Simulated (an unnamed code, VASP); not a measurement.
**TiH5 in VASP and in the unnamed code**

The input INCAR:

```
SYSTEM = TiH5
  ALGO = Normal
  EDIFF = 1E-6
  ENCUT = 520
  GGA = PE
  ISIF = 2
  ISMEAR = 0
  LASPH = .TRUE.
  LCHARG = .FALSE.
  LREAL = .FALSE.
  LWAVE = .FALSE.
  NBANDS = 18
  NELM = 100
  PREC = Accurate
  SIGMA = 0.1
```

KPOINTS

```
k-points
0
G
  6 6 2
  0 0 0
```

Contents of POSCAR:

```
TiH5
1.0
    2.5362733900      0.0000000000      0.0000000000
   -1.2681367000      2.1964771900      0.0000000000
    0.0000000000      0.0000000000     12.6912230500
Ti H
1 5
Direct
    0.0000000000      0.0000000000      0.0000000000
    0.6666666700      0.3333333300      0.1697627500
    0.0000000000      0.0000000000      0.3333671700
    0.6666666700      0.3333333300      0.5000000000
    0.0000000000      0.0000000000      0.6666328300
    0.6666666700      0.3333333300      0.8302372500
```

Input for the unnamed code:

```yaml
crystal:
  lattice:
    - [2.53627339, 0.0, 0.0]
    - [-1.2681367, 2.19647719, 0.0]
    - [0.0, 0.0, 12.69122305]
  atoms:
    - { symbol: Ti, position: [0.0, 0.0, 0.0] }
    - { symbol: H, position: [0.66666667, 0.33333333, 0.16976275] }
    - { symbol: H, position: [0.0, 0.0, 0.33336717] }
    - { symbol: H, position: [0.66666667, 0.33333333, 0.5] }
    - { symbol: H, position: [0.0, 0.0, 0.66663283] }
    - { symbol: H, position: [0.66666667, 0.33333333, 0.83023725] }
basis:
  ecutwfc: 420
kpoints:
  mp_grid: { grid: [6, 6, 2] }
hamiltonian:
  xc: pbe
scf:
  occupations: { method: gaussian, width: 0.1 }
  lower_state_search: "off"
output:
  forces: true
  stress: true
  eigenvalues: true
```

Change from the starting cell: species swapped into the Li5Mg type (P-6m2, No. 187).

Alike in both runs: task single point; functional PBE; k mesh 6 × 6 × 2; occupations gaussian, width 0.1 eV; no spin polarisation.

```csv
,VASP,unnamed code
version,VASP 6.6.1,unnamed code
potentials or method,"VASP PAW PBE potentials, release 64 (Ti_sv, H)","scalar-relativistic, plane waves, PAW"
plane-wave cutoff (eV),520,420
valence electrons in the cell,17,17
```

|  | VASP | unnamed code | unnamed code less VASP |
| --- | --- | --- | --- |
| gap on the k mesh at the Fermi level (eV) | none | none | - |
| pressure (GPa) | -9.6 | -9.4 | +0.13 |
| traceless stress, the component that is largest in VASP (GPa) | -16.14 | -16.18 | -0.033 |
| rms of the force components (eV/Å) | 0.605 | 0.606 | +0.0012 |

Atom by atom the forces differ by 0.001 eV/Å (rms over components). A gap of «none» marks a metal or a gap that the smearing closes.

The k mesh is coarse, so the values compare programs but aren't converged.

Time and hardware:

- unnamed code: 1.3 s of wall time on 1 thread of an Intel Xeon Platinum 8488C (Sapphire Rapids), started by `dft run input.yaml --threads 1 --pin off --max-ram 2560MiB --backend cpu --events-out ev --progress --plain --runs-dir out`.

Each run was timed once on a shared host, so it is rough. A run may also have computed things that aren't shown. The unnamed code was a development build. These times show the scale of the cost.
